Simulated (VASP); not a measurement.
A run of VASP 6.6.1 is set up as follows.

File INCAR:

```
PREC = Accurate
ENCUT = 600
EDIFF = 1E-8
ISMEAR = 0
SIGMA = 0.01
LREAL = False
LASPH = True
NELM = 120
ALGO = Normal
ISIF = 2
LWAVE = False
LCHARG = False
GGA = RP
IBRION = 8
NSW = 1
LEPSILON = True
GGA_COMPAT = False
```

Contents of KPOINTS:

```
regular mesh
0
Gamma
  8 8 8
```

POSCAR

```
CaO
1.0
    0.0000000000      2.4446786949      2.4446786949
    2.4446786949      0.0000000000      2.4446786949
    2.4446786949      2.4446786949      0.0000000000
Ca O
1 1
Direct
    0.0000000000      0.0000000000      0.0000000000
    0.5000000000      0.5000000000      0.5000000000
```

Potentials or basis: VASP PAW PBE potentials, release 64 (Ca_sv, O).

Run with:

```bash
$ cat potpaw_PBE.64/Ca_sv/POTCAR potpaw_PBE.64/O/POTCAR > POTCAR
$ mpirun -np 1 vasp_std > vasp.out
```

(1) What does it give for the electronic dielectric tensor (diagonal)?

(2) What does it give for the Born charges (mean of the diagonal)?

(3) What does it give for the highest phonon frequency at Γ, LO-TO splitting left out?

Results:

(1) 3.74.

(2) Ca +2.35; O -2.35 e.

(3) 242 cm⁻¹.

The RPBE phonon run behind this took 8.9 min of wall time on one MPI rank of Intel Xeon (Emerald Rapids). The host was shared with other jobs.
